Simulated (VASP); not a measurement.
Here is a VASP 6.6.1 calculation.

Contents of INCAR:

```
SYSTEM = Cd3SnO
PREC = Accurate
ENCUT = 600
EDIFF = 1E-7
ISMEAR = 0
SIGMA = 0.15
LREAL = .FALSE.
LASPH = .TRUE.
NELM = 120
ALGO = Normal
ISIF = 3
LWAVE = .FALSE.
LCHARG = .FALSE.
GGA = PE
IBRION = 2
NSW = 36
EDIFFG = -0.08
GGA_COMPAT = .FALSE.
NELMIN = 4
```

The input KPOINTS:

```
regular mesh
0
G
  3 3 3
  0 0 0
```

File POSCAR:

```
Cd3SnO
1.0
    4.6286027600      0.0000000000      0.0000000000
    0.0000000000      4.6286027600      0.0000000000
    0.0000000000      0.0000000000      4.6286027600
Cd Sn O
3 1 1
Direct
    0.0000000000      0.5000000000      0.5000000000
    0.5000000000      0.0000000000      0.5000000000
    0.5000000000      0.5000000000      0.0000000000
    0.5000000000      0.5000000000      0.5000000000
    0.0000000000      0.0000000000      0.0000000000
```

Potentials or basis: VASP PAW PBE potentials, release 64 (Cd, Sn_d, O).

The run is started by

```sh
$ cat potpaw_PBE.64/Cd/POTCAR potpaw_PBE.64/Sn_d/POTCAR potpaw_PBE.64/O/POTCAR > POTCAR
$ mpirun -np 1 vasp_std > vasp.out
```

Problem. Predict the relaxed volume.

Solution. 32.70 Å³/atom.

Problem. Predict the relaxed cell.

Solution. a = 5.468 Å, b = 5.468 Å, c = 5.468 Å, α = 90.00°, β = 90.00°, γ = 90.00°.

Problem. Estimate the space group after relaxing (to 0.1 Å).

Solution. Pm-3m (No. 221).

Final structure:
```xyz
5
Lattice="5.4683 0.0000 0.0000 0.0000 5.4683 0.0000 0.0000 0.0000 5.4683" Properties=species:S:1:pos:R:3 pbc="T T T"
Cd    0.0000    2.7342    2.7342
Cd    2.7342    0.0000    2.7342
Cd    2.7342    2.7342    0.0000
Sn    2.7342    2.7342    2.7342
O     0.0000    0.0000    0.0000
```

Caveat: the k points lie up to 0.38 Å⁻¹ apart in the final cell; the volume moved by over 15 % at a fixed basis, so the end points are rough.

The PBE cell relaxation behind this (5 atoms in its input) took 2.8 min of wall time on one MPI rank of Intel Xeon (Emerald Rapids). The host was shared with other jobs.
